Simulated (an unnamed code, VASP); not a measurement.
One calculation of Ti, two programs

```
Ti
1.0
     0.00000    1.97010    1.97010
     1.97010    0.00000    1.97010
     1.97010    1.97010    0.00000
Ti
1
Direct
  0.00000 0.00000 0.00000
```

Alike in both runs: task single point; functional PBE; k mesh 20 × 20 × 20; occupations gaussian, width 0.15 eV; no spin polarisation.

|  | VASP | unnamed code |
| --- | --- | --- |
| version | VASP 6.6.1 | unnamed code |
| potentials or method | VASP PAW PBE potentials, release 64 (Ti_sv) | scalar-relativistic, plane waves, PAW |
| plane-wave cutoff (eV) | 520 | 520 |
| valence electrons in the cell | 12 | 12 |

VASP gave:

```
gap on the k mesh at the Fermi level (eV) : none
pressure (GPa)                            : 16.6
```

Q: What did the unnamed code give for the same quantities?

A: gap on the k mesh at the Fermi level (eV): none; pressure (GPa): 17.1.

A gap of «none» marks a metal or a gap that the smearing closes.

Cost of the runs:

- unnamed code: 5.6 s of wall time on 1 thread of an Arm Neoverse N1, started by `dft run input.yaml --threads 1 --pin off --max-ram 2048MiB --backend cpu --events-out ev --progress --plain --runs-dir out`.

Each time is that of a single run on a shared host, so it is rough. A time includes anything else that the run computed. The unnamed code was a development build.
